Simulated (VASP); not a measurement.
# B9H2N10 in VASP: single point with PBE

Aim: the single point of B9H2N10 with PBE.

Program: VASP 6.6.1. These are calculated values, not measurements. Logs are shortened: lines on timing, memory, paths and dates and some standing lists are left out, and cuts for length are marked.

## Step 1: The cell of the first run

The cell holds a slab with vacuum, 21 atoms: a = 7.530 Å, b = 7.530 Å, c = 11.000 Å, α = 90.00°, β = 90.00°, γ = 120.00°.

## Step 2: Single point, PBE, collinear spin

The input, INCAR:

```
SYSTEM = B9H2N10
ALGO     = Normal         ! electronic algorithm
EDIFF    = 1E-6           ! SCF threshold, eV
ENCUT    = 520            ! plane-wave cutoff, eV
GGA      = PE             ! functional
GGA_COMPAT= .False.      
ISIF     = 2              ! what is computed and relaxed
ISMEAR   = -1             ! smearing method
ISPIN    = 2              ! spin polarisation
LASPH    = .True.         ! aspherical terms in the spheres
LCHARG   = .False.        ! write CHGCAR
LORBIT   = 11             ! projections on sites
LREAL    = .False.        ! projectors in reciprocal space
LWAVE    = .False.        ! write WAVECAR
MAGMOM   = 0 0 0 0 0 0 0 0 0 0 0 0 0 0.18 0 0 0 0 0.15 0 0 ! initial moments
NBANDS   = 60             ! bands
NELM     = 200            ! most SCF steps
NELMDL   = -8           
PREC     = Accurate       ! precision mode
SIGMA    = 0.02           ! smearing width, eV
```

The input, KPOINTS:

```
k-points
0
Gamma
  2 2 1
  0 0 0
```

The input, POSCAR:

```
B9H2N10
1.0
    7.5300000000      0.0000000000      0.0000000000
   -3.7650000000      6.5211710000      0.0000000000
    0.0000000000      0.0000000000     11.0000000000
B N H
9 10 2
Direct
    0.0129876086      0.0195210339      0.0844181818
    0.0159864240      0.3523446939      0.0758545455
    0.0149403982      0.6907041695      0.0753454545
    0.3565389986      0.0180182363      0.0772545455
    0.3520362139      0.3485877000      0.0754545455
    0.3452706910      0.6777923781      0.0687272727
    0.6756790556      0.0020088417      0.0798000000
    0.6811509515      0.3483576799      0.1148909091
    0.6744558703      0.6801999211      0.0780272727
    0.2388066499      0.1320621710      0.0974727273
    0.2352132091      0.4520200436      0.0741818182
    0.2406715297      0.7975714791      0.0607272727
    0.5698686606      0.1116363917      0.0900000000
    0.5700876585      0.4647171497      0.0739545455
    0.5690225204      0.7845523450      0.0772545455
    0.9013859400      0.1289338985      0.0895545455
    0.9062853404      0.4672320355      0.0812636364
    0.8949573036      0.8012824691      0.0966272727
    0.6744370389      0.3890865613      0.2599818182
    0.7778631986      0.5281566762      0.2810363636
    0.6353070762      0.2749966225      0.3239545455
```

Potentials or basis: VASP PAW PBE potentials, release 64 (B, N, H).

Run with:

```console
cat potpaw_PBE.64/B/POTCAR potpaw_PBE.64/N/POTCAR potpaw_PBE.64/H/POTCAR > POTCAR
mpirun -np 1 vasp_std > vasp.out
```

OUTCAR:

```text
SYSTEM = B9H2N10
   EDIFF = 1E-6
   ENCUT = 520
   GGA = PE
   ISIF = 2
   ISMEAR = -1
   ISPIN = 2
   LASPH = .True.
   LORBIT = 11
   LREAL = .False.
   NELM = 200
   NELMDL = -8
   PREC = Accurate

 ion  position               nearest neighbor table
   1  0.013  0.020  0.084-  18 1.43  16 1.44  10 1.48
   2  0.016  0.352  0.076-  11 1.43  16 1.46  17 1.47
   3  0.015  0.691  0.075-  17 1.46  12 1.48  18 1.52
   4  0.357  0.018  0.077-  13 1.40  12 1.45  10 1.53
   5  0.352  0.349  0.075-  14 1.42  10 1.43  11 1.44
   6  0.345  0.678  0.069-  15 1.46  12 1.47  11 1.47
   7  0.676  0.002  0.080-  13 1.41  15 1.42  16 1.48
   8  0.681  0.348  0.115-  17 1.51  14 1.55  13 1.57  19 1.63
   9  0.674  0.680  0.078-  15 1.37  14 1.41  18 1.45
  10  0.239  0.132  0.097-   5 1.43   1 1.48   4 1.53
  11  0.235  0.452  0.074-   2 1.43   5 1.44   6 1.47
  12  0.241  0.798  0.061-   4 1.45   6 1.47   3 1.48
  13  0.570  0.112  0.090-   4 1.40   7 1.41   8 1.57
  14  0.570  0.465  0.074-   9 1.41   5 1.42   8 1.55
  15  0.569  0.785  0.077-   9 1.37   7 1.42   6 1.46
  16  0.901  0.129  0.090-   1 1.44   2 1.46   7 1.48
  17  0.906  0.467  0.081-   3 1.46   2 1.47   8 1.51
  18  0.895  0.801  0.097-   1 1.43   9 1.45   3 1.52
  19  0.674  0.389  0.260-  20 0.97  21 1.03   8 1.63
  20  0.778  0.528  0.281-  19 0.97
  21  0.635  0.275  0.324-  19 1.03

  LATTYP: Found a hexagonal cell.
 ALAT       =     7.5300000000
 C/A-ratio  =     1.4608233732

  Lattice vectors:

 A1 = (   7.5300000000,   0.0000000000,   0.0000000000)
 A2 = (  -3.7650000000,   6.5211710000,   0.0000000000)
 A3 = (   0.0000000000,   0.0000000000,  11.0000000000)

Analysis of symmetry for initial positions (statically):
=====================================================================
 Subroutine PRICEL returns:
 Original cell was already a primitive cell.

 Routine SETGRP: Setting up the symmetry group for a
 hexagonal supercell.

 Subroutine GETGRP returns: Found  1 space group operations
 (whereof  1 operations were pure point group operations)
 out of a pool of 24 trial point group operations.

The static configuration has the point symmetry C_1 .

Analysis of symmetry for dynamics (positions and initial velocities):
=====================================================================
 Subroutine PRICEL returns:
 Original cell was already a primitive cell.

 Routine SETGRP: Setting up the symmetry group for a
[... 175 lines left out ...]

 Free energy of the ion-electron system (eV)
  ---------------------------------------------------
  ext. energy  EPLUGINS =         0.00000000
  ---------------------------------------------------
  free energy    TOTEN  =      -170.73571672 eV

  energy without entropy =     -170.73421865  energy(sigma->0) =     -170.73496768

 E-fermi :  -2.7539     XC(G=0):  -4.1969

 val. band max:       -2.8243705093   @ k =   0.0000   0.0000   0.0000
 cond. band min:      -2.6847013930   @ k =   0.0000   0.5000   0.0000
 fundamental gap:      0.1396691162
 Fermi energy:        -2.7538875549

 spin component 1

 k-point     1 :       0.0000    0.0000    0.0000
  band No.  band energies     occupation
      1     -20.6359      1.00000
      2     -19.5480      1.00000
      3     -18.8653      1.00000
      4     -18.7132      1.00000
      5     -18.5699      1.00000
      6     -18.3979      1.00000
[... 205 lines left out ...]
     50       3.8437      0.00000
     51       4.0249      0.00000
 Fermi energy:        -2.7538875549

 spin component 2

 k-point     1 :       0.0000    0.0000    0.0000
  band No.  band energies     occupation
      1     -20.5584      1.00000
      2     -19.1550      1.00000
      3     -18.8081      1.00000
      4     -18.6632      1.00000
      5     -18.5450      1.00000
      6     -18.3531      1.00000
[... 205 lines left out ...]
     50       3.8953      0.00000
     51       4.0906      0.00000
 [bands above 51 left out]

------------------------ aborting loop because EDIFF is reached ----------------------------------------

  FORCE on cell =-STRESS in cart. coord.  units (eV):
  Direction    XX          YY          ZZ          XY          YZ          ZX
  --------------------------------------------------------------------------------------
  -------------------------------------------------------------------------------------
  Total        3.1178797      4.7704130     -1.1052197      0.0225010      0.2734066      2.3363125
  in kB        9.2481888     14.1498982     -3.2782792      0.0667420      0.8109729      6.9299208
  external PRESSURE =       6.7066026 kB  Pullay stress =       0.0000000 kB

 VOLUME and BASIS-vectors are now :
 -----------------------------------------------------------------------------
  energy-cutoff  :      520.00
  volume of cell :      540.15
      direct lattice vectors                 reciprocal lattice vectors
     7.530000000  0.000000000  0.000000000     0.132802125  0.076673346  0.000000000
    -3.765000000  6.521171000  0.000000000     0.000000000  0.153346692  0.000000000
     0.000000000  0.000000000 11.000000000     0.000000000  0.000000000  0.090909091

 POSITION                                       TOTAL-FORCE (eV/Angst)
 -----------------------------------------------------------------------------------
      0.02430      0.12730      0.92860         0.356010      0.805877      1.623132
     -1.20620      2.29770      0.83440        -0.672421     -0.765547      0.786198
     -2.48800      4.50420      0.82880        -0.330179      0.068631      0.482162
      2.61690      0.11750      0.84980        -1.843736     -0.137205      0.778698
      1.33840      2.27320      0.83000        -0.831368     -0.190179      0.798742
      0.04800      4.42000      0.75600         0.045872     -0.300074     -0.044141
[... 13 lines left out ...]
      3.86880      3.44420      3.09140         0.509808      2.208589      1.170634
      3.74850      1.79330      3.56350        -0.133199      0.644230     -0.114747
 -----------------------------------------------------------------------------------
    total drift:                                0.000914      0.000428      0.000913

  FREE ENERGIE OF THE ION-ELECTRON SYSTEM (eV)
  ---------------------------------------------------
  free  energy   TOTEN  =      -170.7357167154 eV

  energy  without entropy=     -170.7342186531  energy(sigma->0) =     -170.73496768

 total charge

# of ion       s       p       d       tot
------------------------------------------
    1        0.742   1.418   0.000   2.160
    2        0.737   1.407   0.000   2.144
    3        0.715   1.327   0.000   2.042
    4        0.738   1.406   0.000   2.144
    5        0.756   1.469   0.000   2.225
    6        0.729   1.371   0.000   2.100
[... 13 lines left out ...]
   20        0.689   0.110   0.000   0.799
   21        0.621   0.077   0.000   0.698
--------------------------------------------------
tot         20.223  40.456   0.000  60.680

 magnetization (x)

# of ion       s       p       d       tot
------------------------------------------
    1       -0.000  -0.002   0.000  -0.003
    2       -0.001  -0.002   0.000  -0.003
    3       -0.001   0.003   0.000   0.003
    4       -0.000   0.000   0.000   0.000
    5       -0.001   0.002   0.000   0.001
    6       -0.000   0.003   0.000   0.003
[... 13 lines left out ...]
   20       -0.006   0.007   0.000   0.001
   21       -0.005   0.005   0.000   0.000
--------------------------------------------------
tot          0.009   0.681   0.000   0.690
```

OSZICAR:

```text
N       E                     dE             d eps       ncg     rms          rms(c)
DAV:   1     0.641021970902E+03    0.64102E+03   -0.31936E+04   968   0.105E+03
DAV:   2    -0.860028575976E+02   -0.72702E+03   -0.68814E+03  1392   0.266E+02
[... 24 lines left out ...]
DAV:  27    -0.170735680619E+03   -0.34193E-04   -0.30607E-06   964   0.512E-03    0.203E-03
DAV:  28    -0.170735704211E+03   -0.23592E-04   -0.34208E-06   952   0.459E-03    0.136E-03
DAV:  29    -0.170735709319E+03   -0.51074E-05   -0.35734E-07   856   0.223E-03    0.824E-04
DAV:  30    -0.170735713754E+03   -0.44358E-05   -0.28014E-07   748   0.172E-03    0.404E-04
DAV:  31    -0.170735716156E+03   -0.24012E-05   -0.17954E-07   736   0.122E-03    0.241E-04
DAV:  32    -0.170735716715E+03   -0.55986E-06   -0.59260E-08   744   0.719E-04
   1 F= -.17073572E+03 E0= -.17073497E+03  d E =-.149806E-02  mag=     0.9990
```

stdout:

```text
POSCAR found type information on POSCAR B N H
 POSCAR found :  3 types and      21 ions
 scaLAPACK will be used
 -----------------------------------------------------------------------------
|                                                                             |
|                                                                             |
|     You have a (more or less) 'large supercell' and for larger cells it     |
|     might be more efficient to use real-space projection operators.         |
|     Therefore, try LREAL= Auto in the INCAR file.                           |
|     Mind: For very accurate calculation, you might also keep the            |
|     reciprocal projection scheme (i.e. LREAL=.FALSE.).                      |
|                                                                             |
 -----------------------------------------------------------------------------

 LDA part: xc-table for (Slater+PW92), standard interpolation
 POSCAR, INCAR and KPOINTS ok, starting setup
 FFT: planning ... GRIDC
 FFT: planning ... GRID_SOFT
 FFT: planning ... GRID
 WAVECAR not read
 entering main loop
```

It took 15 min on 1 thread of Oxide Virtual Turin-like, shared host; peak memory 0.84 GiB.

What came out:

```yaml
Free_energy: -170.7357 eV
Largest_force: 3.621 eV/Å
Band_gap_on_the_k_mesh: 0.14 eV (least direct gap 0.25 eV)
Net_moment: 1.00 μB per cell
Site_moments: B -0.00, +0.00, -0.01 (each value once); N +0.01, +0.02, +0.11, +0.00, +0.39 (each value once); H +0.00 μB
Valence_electrons_inside_the_program's_atomic_spheres: B 2.16, 2.14, 2.04, 2.23, 2.10, 2.21, 1.98, 2.32 (each value once); N 3.96, 4.02, 3.98, 4.00, 4.08, 3.99, 3.95, 3.88 (each value once); H 0.80, 0.70
```

Forces on the atoms (eV/Å):
```
B    0.356  0.806  1.623
B   -0.672 -0.766  0.786
B   -0.330  0.069  0.482
B   -1.844 -0.137  0.779
B   -0.831 -0.190  0.799
B    0.046 -0.300 -0.044
B    0.726  2.030  0.778
B   -0.392 -0.051  0.668
B    2.166 -0.025  0.487
N    1.296 -1.750 -1.689
N   -0.764  2.119 -0.735
N   -0.906 -1.030  0.333
N   -0.934  2.494 -0.160
N    0.940 -1.778 -0.398
N   -3.009  0.678 -0.710
N   -0.075 -0.213 -1.194
N    0.531 -0.126 -0.162
N    2.994 -1.525 -1.350
N    0.326 -3.158 -1.349
H    0.510  2.209  1.171
H   -0.133  0.644 -0.115
```

Levels at points of the mesh, in eV from the valence-band top:
Spin up:
```
           k point  band 38  band 39  band 40  band 41  band 42  band 43
(0.00, 0.00, 0.00)    -0.98    -0.09    -0.06     4.07     4.56     5.15
(0.50, 0.00, 0.00)    -1.04    -0.73    -0.26     4.70     4.87     5.02
(0.00, 0.50, 0.00)    -0.99    -0.80    -0.32     4.80     4.92     4.97
(0.50, 0.50, 0.00)    -1.04    -0.70    -0.22     4.65     4.84     5.07
```
Spin down:
| k point | band 37 | band 38 | band 39 | band 40 | band 41 | band 42 |
| --- | --- | --- | --- | --- | --- | --- |
| (0.00, 0.00, 0.00) | -0.74 | -0.43 | 0.00 | 0.40 | 4.11 | 4.58 |
| (0.50, 0.00, 0.00) | -1.07 | -0.91 | -0.09 | 0.21 | 4.74 | 4.93 |
| (0.00, 0.50, 0.00) | -0.98 | -0.88 | -0.11 | 0.14 | 4.82 | 4.95 |
| (0.50, 0.50, 0.00) | -1.08 | -0.99 | -0.08 | 0.25 | 4.69 | 4.89 |

Caveat: the k points lie up to 0.48 Å⁻¹ apart; there is no dipole correction, which matters where the two faces differ.
